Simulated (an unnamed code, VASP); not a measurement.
One calculation of I, two programs

```
CELL_PARAMETERS angstrom
2.53835 -3.70662 0.00000
2.53835 3.70662 0.00000
-1.62087 0.00000 2.38110
ATOMIC_POSITIONS crystal
I 0.50000 0.50000 0.50000
```

Alike in both runs: task relaxation of cell and atoms; functional PBE; k mesh 7 × 7 × 11; occupations fermi-dirac, width 0.05 eV; no spin polarisation.

```csv
,VASP,unnamed code
version,VASP 6.6.1,unnamed code
potentials or method,"VASP PAW PBE potentials, release 64 (I), cutoff 600 eV","all-electron LAPW, scalar-relativistic"
```

The unnamed code gave:

- gap on the k mesh at the Fermi level, each at its own relaxed structure (eV): none
- relaxed volume (Å³/atom): 55.53
- relaxed length of the cell vector where the two differ most in proportion (Å): 2.915

Task: Estimate VASP's values.

Result: gap on the k mesh at the Fermi level, each at its own relaxed structure (eV): none; relaxed volume (Å³/atom): 55.53; relaxed length of the cell vector where the two differ most in proportion (Å): 2.912.

A gap of «none» marks a metal or a gap that the smearing closes. The unnamed code ran all-electron here, and VASP with PAW potentials.

Neither program's run includes spin-orbit coupling. Noted on VASP's run: the volume moved by over 15 %. Noted on the unnamed code's run: the volume moved by over 15 %.

Run times:

- unnamed code: 127 s of wall time on 1 thread of an Arm Neoverse V2, started by `dft run input.yaml --threads 1 --pin off --max-ram 3072MiB --backend cpu --events-out ev --progress --plain --runs-dir out`.

Each run was timed once on a shared host, so it is rough. The unnamed code's time covers its whole relaxation, of 13 steps. The unnamed code was a development build.
